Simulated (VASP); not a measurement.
Write the native input for VASP 6.6.1 that does the following.

```yaml
Task: single point
Functional: PBE
Potentials_or_basis: VASP PAW PBE potentials, release 64 (Si)
Cutoff: 500 eV
k_mesh: 10 × 10 × 10
Occupations: gaussian, width 0.02 eV
Spin: no spin polarisation
Dipole_correction: no
Further_INCAR_settings: ALGO = Normal; EDIFF = 1e-06; NBANDS = 11
```

The structure of Si lies in POSCAR:

```
Si
1.0
    0.0000000000      2.7351086630      2.7351086630
    2.7351086630      0.0000000000      2.7351086630
    2.7351086630      2.7351086630      0.0000000000
Si
2
Direct
    0.0000000000      0.0000000000      0.0000000000
    0.2500000000      0.2500000000      0.2500000000
```

The input as run:

INCAR

```
SYSTEM = Si
PREC = Accurate
ENCUT = 500
EDIFF = 1E-6
ISMEAR = 0
SIGMA = 0.02
LREAL = .False.
LASPH = .True.
NELM = 120
ALGO = Normal
ISIF = 2
LWAVE = .False.
LCHARG = .False.
GGA = PE
NBANDS = 11
GGA_COMPAT = .False.
```

KPOINTS

```
regular mesh
0
Gamma
  10 10 10
  0 0 0
```

Potentials or basis: VASP PAW PBE potentials, release 64 (Si).

The run is started by

```console
$ cat potpaw_PBE.64/Si/POTCAR > POTCAR
$ mpirun -np 1 vasp_std > vasp.out
```

It gave:

```yaml
Pressure: -0.1 GPa
Band_gap_on_the_k_mesh: 0.62 eV (least direct gap 2.56 eV)
```

Run time: 7.8 s on 1 thread of Intel Xeon 8481C (shared host), peak memory 0.15 GiB.
